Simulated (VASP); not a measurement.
A run of VASP 6.6.1 is set up as follows.

Contents of INCAR:

```
ALGO = Normal
DIPOL = 0.5 0.5 0.500
EDIFF = 1E-7
EDIFFG = -0.005
ENCUT = 500
GGA = PE
GGA_COMPAT = F
IBRION = 2
IDIPOL = 3
ISIF = 3
ISMEAR = -1
LASPH = T
LATTICE_CONSTRAINTS = .TRUE. .TRUE. .FALSE.
LCHARG = F
LDIPOL = T
LREAL = F
LWAVE = F
NELM = 120
NELMDL = -8
NELMIN = 4
NSW = 80
PREC = Accurate
SIGMA = 0.02
```

The input KPOINTS:

```
k-points
0
Gamma
  6 6 1
```

Contents of POSCAR:

```
ZrTeSe
1.0
    4.4829137300      0.0000000000      0.0000000000
   -2.2414568650      3.8823171732      0.0000000000
    0.0000000000      0.0000000000     18.0000000000
Zr Se Te
1 1 1
Direct
    0.0000000000      0.0000000000      0.5000000000
    0.3333333333      0.6666666667      0.6011987959
    0.6666666667      0.3333333333      0.3988012041
```

Potentials or basis: VASP PAW PBE potentials, release 64 (Zr_sv, Se, Te).

Run with:

```console
$ cat potpaw_PBE.64/Zr_sv/POTCAR potpaw_PBE.64/Se/POTCAR potpaw_PBE.64/Te/POTCAR > POTCAR
$ mpirun -np 1 vasp_std > vasp.out
```

**Question.** Predict the space group after relaxing (to 0.1 Å).

**Answer.** P3m1 (No. 156).

**Question.** Estimate the band gap on the k mesh.

**Answer.** Zero (bands 12 and 13 overlap by 0.24 eV).

**Question.** What does it give for the relaxed cell?

**Answer.** a = 3.870 Å, b = 3.870 Å, c = 18.000 Å, α = 90.00°, β = 90.00°, γ = 120.00°.

Final structure:
```
Zr Se Te
1.0
     3.87017    0.00000    0.00000
    -1.93509    3.35167    0.00000
     0.00000    0.00000   18.00000
Zr Se Te
1 1 1
Direct
  0.00000 0.00000 0.50758
  0.33333 0.66667 0.59066
  0.66667 0.33333 0.40175
```

Caveat: the relaxation moved the vacuum too, so the length across it says nothing of the material; spin-orbit coupling is left out, which moves the levels of the heavy elements.

The PBE cell relaxation behind this (3 atoms in its input) took 6.4 min of wall time on one MPI rank of Intel Xeon 6975P-C (Granite Rapids). The host was shared, so the time is rough.
